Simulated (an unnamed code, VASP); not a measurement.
Sr4HfO: VASP beside the unnamed code

The input INCAR:

```
SYSTEM = Sr4HfO
PREC = Accurate
ENCUT = 600
EDIFF = 1E-7
ISMEAR = 0
SIGMA = 0.1
LREAL = .False.
LASPH = .True.
NELM = 80
ALGO = Normal
ISIF = 3
LWAVE = .False.
LCHARG = .False.
GGA = PE
IBRION = 2
NSW = 90
EDIFFG = -0.04
```

Contents of KPOINTS:

```
regular mesh
0
Gamma
  4 4 4
  0 0 0
```

The input POSCAR:

```
Sr4HfO
1.0
    4.4531106900      0.0000000000      0.0000000000
    0.0000000000      4.4531106900      0.0000000000
    0.0000000000      0.0000000000      7.2937446000
Sr Hf O
4 1 1
Direct
    0.5000000000      0.5000000000      0.7959481500
    0.5000000000      0.5000000000      0.2040518500
    0.5000000000      0.0000000000      0.5000000000
    0.0000000000      0.5000000000      0.5000000000
    0.0000000000      0.0000000000      0.0000000000
    0.5000000000      0.5000000000      0.5000000000
```

Input for the unnamed code:

```yaml
crystal:
  lattice:
    - [4.45311069, 0.0, 0.0]
    - [0.0, 4.45311069, 0.0]
    - [0.0, 0.0, 7.2937446]
  atoms:
    - { symbol: Sr, position: [0.5, 0.5, 0.79594815] }
    - { symbol: Sr, position: [0.5, 0.5, 0.20405185] }
    - { symbol: Sr, position: [0.5, 0.0, 0.5] }
    - { symbol: Sr, position: [0.0, 0.5, 0.5] }
    - { symbol: Hf, position: [0.0, 0.0, 0.0] }
    - { symbol: O, position: [0.5, 0.5, 0.5] }
basis:
  ecutwfc: 420
kpoints:
  mp_grid: { grid: [4, 4, 4] }
hamiltonian:
  xc: pbe
scf:
  occupations: { method: gaussian, width: 0.1 }
  lower_state_search: "off"
output:
  forces: true
  stress: true
  eigenvalues: true
relax:
  adjacent_minimum: "off"
  f_tol: 0.04
  max_steps: 70
  cell: { stress_tol: 0.4 }
```

Change from the starting cell: species swapped into the RbFeF4 type (P4/mmm, No. 123).

Alike in both runs: task relaxation of cell and atoms; functional PBE; k mesh 4 × 4 × 4; occupations gaussian, width 0.1 eV; no spin polarisation.

```csv
,VASP,unnamed code
version,VASP 6.6.1,unnamed code
potentials or method,"VASP PAW PBE potentials, release 64 (Sr_sv, Hf_pv, O)","scalar-relativistic, plane waves, PAW"
plane-wave cutoff (eV),600,420
valence electrons in the cell,56,72
```

```tsv
	VASP	unnamed code	unnamed code less VASP
gap on the k mesh at the Fermi level, each at its own relaxed structure (eV)	none	none	-
relaxed volume (Å³/atom)	35.88	36.15	+0.266
relaxed length of the cell vector where the two differ most in proportion (Å)	9.141	9.239	+0.0986
```

A gap of «none» marks a metal or a gap that the smearing closes. VASP's potentials hold 56 valence electrons a cell and the unnamed code's 72, so a difference there can come from the potentials and not from the codes.

Spin-orbit coupling is off throughout. Noted on VASP's run: the volume moved by over 15 %.

How long it took:

|  | VASP | unnamed code |
| --- | --- | --- |
| wall time | not given | 171 s |
| run on | 1 core | 1 thread |
| processor | AMD EPYC 7R43 (Zen 3) | Intel Xeon at 2.7 GHz |
| launch command | `mpirun -np 1 vasp_std > vasp.out` | `dft run input.yaml --threads 1 --pin off --max-ram 2560MiB --backend cpu --events-out ev --progress --plain --runs-dir out` |

Each run was timed once on a shared host, so it is rough. The unnamed code's time covers its whole relaxation, of 12 steps. The unnamed code was a development build.
